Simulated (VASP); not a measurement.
# CdSe (F-43m) in VASP: a series of runs

The runs below take CdSe through elastic constants, with PBEsol.

Program: VASP 6.6.1. These are calculated values, not measurements. Logs are shortened: lines on timing, memory, paths and dates and some standing lists are left out, and cuts for length are marked.

## Step 1: The cell of the first run

It takes space group F-43m (No. 216, cubic). The conventional cell has a = 5.641 Å, b = 5.641 Å, c = 5.641 Å, α = 90.00°, β = 90.00°, γ = 90.00°. Within 3.2 Å of Cd (site symmetry -43m) lie 4 Se at 2.44 Å. Within 3.2 Å of Se (site symmetry -43m) lie 4 Cd at 2.44 Å.

## Step 2: Elastic constants, PBEsol

The input, INCAR:

```
PREC     = Accurate       # precision mode
ENCUT    = 600            # plane-wave cutoff, eV
EDIFF    = 1E-8           # SCF threshold, eV
ISMEAR   = 0              # smearing method
SIGMA    = 0.01           # smearing width, eV
LREAL    = False          # projectors in reciprocal space
LASPH    = True           # aspherical terms in the spheres
NELM     = 100            # most SCF steps
ALGO     = Normal         # electronic algorithm
ISIF     = 3              # what is computed and relaxed
LWAVE    = False          # write WAVECAR
LCHARG   = False          # write CHGCAR
GGA      = PS             # functional
IBRION   = 6              # ionic algorithm
NFREE    = 2            
POTIM    = 0.015          # step
NSW      = 1              # ionic steps
```

The input, KPOINTS:

```
Automatic mesh
0
Gamma
  6 6 6
```

The input, POSCAR:

```
CdSe
1.0
    0.0000000000      2.8205679176      2.8205679176
    2.8205679176      0.0000000000      2.8205679176
    2.8205679176      2.8205679176      0.0000000000
Cd Se
1 1
Direct
    0.0000000000      0.0000000000      0.0000000000
    0.7500000000      0.7500000000      0.7500000000
```

Potentials or basis: VASP PAW PBE potentials, release 64 (Cd, Se).

Command:

```bash
$ cat potpaw_PBE.64/Cd/POTCAR potpaw_PBE.64/Se/POTCAR > POTCAR
$ mpirun -np 1 vasp_std > vasp.out
```

OUTCAR:

```text
PREC = Accurate
   ENCUT = 600
   EDIFF = 1E-8
   ISMEAR = 0
   LREAL = False
   LASPH = True
   NELM = 100
   ISIF = 3
   GGA = PS
   IBRION = 6
   NFREE = 2
   POTIM = 0.015
   NSW = 1

 ion  position               nearest neighbor table
   1  0.000  0.000  0.000-   2 2.44   2 2.44   2 2.44   2 2.44
   2  0.750  0.750  0.750-   1 2.44   1 2.44   1 2.44   1 2.44

  LATTYP: Found a face centered cubic cell.
 ALAT       =     5.6411358352

  Lattice vectors:

 A1 = (   0.0000000000,   2.8205679176,   2.8205679176)
 A2 = (   2.8205679176,   0.0000000000,   2.8205679176)
 A3 = (   2.8205679176,   2.8205679176,   0.0000000000)

Analysis of symmetry for initial positions (statically):
=====================================================================
 Subroutine PRICEL returns:
 Original cell was already a primitive cell.

 Routine SETGRP: Setting up the symmetry group for a
 face centered cubic supercell.

 Subroutine GETGRP returns: Found 24 space group operations
 (whereof 24 operations were pure point group operations)
 out of a pool of 48 trial point group operations.

The static configuration has the point symmetry T_d .

Analysis of symmetry for dynamics (positions and initial velocities):
=====================================================================
 Subroutine PRICEL returns:
 Original cell was already a primitive cell.

 Routine SETGRP: Setting up the symmetry group for a
 face centered cubic supercell.

 Subroutine GETGRP returns: Found 24 space group operations
 (whereof 24 operations were pure point group operations)
 out of a pool of 48 trial point group operations.

The dynamic configuration has the point symmetry T_d .

 Subroutine INISYM returns: Found 24 space group operations
 (whereof 24 operations are pure point group operations),
 and found     1 'primitive' translations

----------------------------------------------------------------------------------------

                                     Primitive cell

  volume of cell :      44.8786

  direct lattice vectors                    reciprocal lattice vectors
     0.000000000  2.820567918  2.820567918    -0.177269264  0.177269264  0.177269264
     2.820567918  0.000000000  2.820567918     0.177269264 -0.177269264  0.177269264
     2.820567918  2.820567918  0.000000000     0.177269264  0.177269264 -0.177269264

  length of vectors
     3.988885403  3.988885403  3.988885403     0.307039373  0.307039373  0.307039373

  position of ions in fractional coordinates (direct lattice)
     0.000000000  0.000000000  0.000000000
     0.750000000  0.750000000  0.750000000

  ion indices of the primitive-cell ions
   primitive index   ion index
                 1           1
                 2           2

----------------------------------------------------------------------------------------

 KPOINTS: Automatic mesh

Automatic generation of k-mesh.
 Grid dimensions read from file:
 generate k-points for:    6    6    6

 Generating k-lattice:

  Cartesian coordinates                     Fractional coordinates (reciprocal lattice)
    -0.029544877  0.029544877  0.029544877     0.166666667  0.000000000  0.000000000
     0.029544877 -0.029544877  0.029544877     0.000000000  0.166666667  0.000000000
     0.029544877  0.029544877 -0.029544877     0.000000000  0.000000000  0.166666667

  Length of vectors
     0.051173229  0.051173229  0.051173229

  Shift w.r.t. Gamma in fractional coordinates (k-lattice)
     0.000000000  0.000000000  0.000000000

[... 93 lines left out ...]

  FORCE on cell =-STRESS in cart. coord.  units (eV):
  Direction    XX          YY          ZZ          XY          YZ          ZX
  --------------------------------------------------------------------------------------
  -------------------------------------------------------------------------------------
  Total        5.8311372      5.8311372      5.8311372      0.0000000     -0.0000000      0.0000000
  in kB      208.1728855    208.1728855    208.1728855      0.0000000     -0.0000000      0.0000000
  external PRESSURE =     208.1728855 kB  Pullay stress =       0.0000000 kB
[... 89 lines left out ...]
  FREE ENERGIE OF THE ION-ELECTRON SYSTEM (eV)
  ---------------------------------------------------
  free  energy   TOTEN  =        -5.4676461190 eV

  energy  without entropy=       -5.4676461190  energy(sigma->0) =       -5.46764612

[... ionic steps 4 to 14 ...]

--------------------------------------- Ionic step       15  -------------------------------------------

 number of electron      18.0000001 magnetization

------------------------ aborting loop because EDIFF is reached ----------------------------------------
[... 67 lines left out ...]
--------------------------------------- Ionic step       17  -------------------------------------------

 number of electron      18.0000003 magnetization

 Free energy of the ion-electron system (eV)
  ---------------------------------------------------
  ext. energy  EPLUGINS =         0.00000000
  ---------------------------------------------------
  free energy    TOTEN  =        -5.55820363 eV

  energy without entropy =       -5.55820363  energy(sigma->0) =       -5.55820363

 E-fermi :   3.0142     XC(G=0): -10.1687

 val. band max:        2.9317022604   @ k =   0.0000   0.0000   0.0000
 cond. band min:       3.8367770455   @ k =   0.0000   0.0000   0.0000
 fundamental gap:      0.9050747852
 Fermi energy:         3.0141708997

 k-point     1 :       0.0000    0.0000    0.0000
  band No.  band energies     occupation
      1     -11.2838      2.00000
      2      -6.1216      2.00000
      3      -6.1057      2.00000
      4      -6.0897      2.00000
      5      -5.4200      2.00000
      6      -5.4197      2.00000
      7       2.9268      2.00000
      8       2.9299      2.00000
      9       2.9317      2.00000
     10       3.8368      0.00000
     11       8.6497      0.00000
     12       8.6560      0.00000
     13       8.6634      0.00000
[... 354 lines left out ...]
  band No.  band energies     occupation
      1     -10.6137      2.00000
      2      -5.9138      2.00000
      3      -5.8469      2.00000
      4      -5.4946      2.00000
      5      -5.3657      2.00000
      6      -4.9208      2.00000
      7      -2.6754      2.00000
      8       0.6400      2.00000
      9       1.3086      2.00000
     10       6.5188      0.00000
     11       8.4136      0.00000
     12      10.1213      0.00000
     13      10.6481      0.00000

 [... further k-points ...]
[... 5 lines left out ...]
  --------------------------------------------------------------------------------------
  -------------------------------------------------------------------------------------
  Total        5.8306583      5.8358143      5.8358143      0.0000000     -0.2654102      0.0000000
  in kB      208.1557889    208.3398586    208.3398586      0.0000000     -9.4752020      0.0000000
  external PRESSURE =     208.2785020 kB  Pullay stress =       0.0000000 kB
[... 17 lines left out ...]
  FREE ENERGIE OF THE ION-ELECTRON SYSTEM (eV)
  ---------------------------------------------------
  free  energy   TOTEN  =        -5.5582036271 eV

  energy  without entropy=       -5.5582036271  energy(sigma->0) =       -5.55820363

 INTERNAL STRAIN TENSORS FROM STRAINED CELLS
 ============================================

 INTERNAL STRAIN TENSOR FOR ION    1 for displacements in x,y,z  (eV/Angst):
          X           Y           Z          XY          YZ          ZX
  --------------------------------------------------------------------------------
  x    -0.00000    -0.00000     0.00000     0.00000   -17.69649    -0.00000
  y     0.00000     0.00000    -0.00000     0.00000    -0.00000   -17.69675
  z     0.00000    -0.00000    -0.00000   -17.69694     0.00000    -0.00000

 INTERNAL STRAIN TENSORS FROM DISPLACED ATOMS
 ============================================

 INTERNAL STRAIN TENSOR FOR ION    1 for displacements in x,y,z  (eV/Angst):
          X           Y           Z          XY          YZ          ZX
  --------------------------------------------------------------------------------
  x     0.00000    -0.00000    -0.00000     0.00000   -17.68160     0.00000
  y     0.00000     0.00000     0.00000     0.00000     0.00000   -17.68160
  z    -0.00000    -0.00000     0.00000   -17.68160     0.00000     0.00000

 INTERNAL STRAIN TENSOR FOR ION    2 for displacements in x,y,z  (eV/Angst):
          X           Y           Z          XY          YZ          ZX
  --------------------------------------------------------------------------------
  x     0.00000     0.00000     0.00000     0.00000    17.68917     0.00000
  y     0.00000     0.00000     0.00000     0.00000     0.00000    17.68917
  z     0.00000     0.00000     0.00000    17.68917     0.00000     0.00000

 Eigenvectors and eigenvalues of the dynamical matrix
 ----------------------------------------------------

   1 f  =    7.388922 THz    46.425968 2PiTHz  246.467919 cm-1    30.558114 meV
             X         Y         Z           dx          dy          dz
      0.000000  0.000000  0.000000     0.000000    0.642523    0.000000
      4.230852  4.230852  4.230852     0.000000   -0.766267    0.000000
[... 21 lines left out ...]
   6 f/i=    0.001752 THz     0.011011 2PiTHz    0.058457 cm-1     0.007248 meV
             X         Y         Z           dx          dy          dz
      0.000000  0.000000  0.000000     0.000000    0.000000    0.766267
      4.230852  4.230852  4.230852     0.000000    0.000000    0.642523

--------------------------------------------------------------------------------------------------------

 ELASTIC MODULI CONTR FROM IONIC RELAXATION (kBar)
 Direction    XX          YY          ZZ          XY          YZ          ZX
 --------------------------------------------------------------------------------
 XX          -0.0000     -0.0000     -0.0000     -0.0000      0.0000      0.0000
 YY          -0.0000     -0.0000     -0.0000     -0.0000     -0.0000      0.0000
 ZZ          -0.0000     -0.0000     -0.0000      0.0000     -0.0000      0.0000
 XY          -0.0000     -0.0000      0.0000  -1077.6130      0.0000      0.0000
 YZ           0.0000     -0.0000     -0.0000      0.0000  -1077.6130      0.0000
 ZX           0.0000      0.0000      0.0000      0.0000      0.0000  -1077.6130
 --------------------------------------------------------------------------------

 TOTAL ELASTIC MODULI (kBar)
 Direction    XX          YY          ZZ          XY          YZ          ZX
 --------------------------------------------------------------------------------
 XX        1131.8607   1205.7851   1205.7851      0.0000      0.0000     -0.0000
 YY        1205.7851   1131.8607   1205.7851     -0.0000      0.0000     -0.0000
 ZZ        1205.7851   1205.7851   1131.8607      0.0000      0.0000      0.0000
 XY           0.0000     -0.0000      0.0000    -15.1123      0.0000     -0.0000
 YZ           0.0000      0.0000      0.0000      0.0000    -15.1123     -0.0000
 ZX          -0.0000     -0.0000      0.0000     -0.0000     -0.0000    -15.1123
 --------------------------------------------------------------------------------
```

Run time: 3.3 min. Hardware: 1 thread of AMD EPYC 9R45 (Zen 5), shared host; peak memory 0.22 GiB.

Results:

```
Elastic constants C11, C12, C44                         : 134, 141, -2 GPa
Voigt bulk modulus                                      : 139 GPa
Highest phonon frequency at Γ, LO-TO splitting left out : 246 cm⁻¹
```

Phonon frequencies in cm⁻¹ (negative: imaginary):
```
              q point        frequencies
(0.000, 0.000, 0.000)  0 0 0 246 246 246
```

Elastic tensor in Voigt notation (GPa, in the Cartesian axes of the cell as first typed):
```
134 141 141   0   0   0
141 134 141   0   0   0
141 141 134   0   0   0
  0   0   0  -2   0   0
  0   0   0   0  -2   0
  0   0   0   0   0  -2
```

Clamped-ion elastic tensor (GPa):
```
134 141 141   0   0   0
141 134 141   0   0   0
141 141 134   0   0   0
  0   0   0 106   0   0
  0   0   0   0 106   0
  0   0   0   0   0 106
```

On the elastic constants: the cell is under a pressure of 20.8 GPa, the mean of the first three numbers on the first "in kB" line of OUTCAR. With IBRION = 6, VASP's tables follow a convention in which the nine constants of the upper-left block (C11, C12, …, C33) lack the cell's pressure, while stability, moduli and sound speeds follow from the slopes of stress against strain, which include it. So 20.8 GPa was added to those nine, and the others, such as C44, are unchanged. That makes C11 134 GPa in place of 113, and the Voigt bulk modulus 139 GPa in place of 118. The table in the OUTCAR excerpt is as VASP printed it.

Caveat: the cell is under stress, which shifts elastic constants; the elastic tensor has a negative eigenvalue, so either the cell is unstable as it stands or the mesh is too thin; the PAW data sets were made with another functional, which shifts forces and pressure a little.

[end of part 1 of 2]
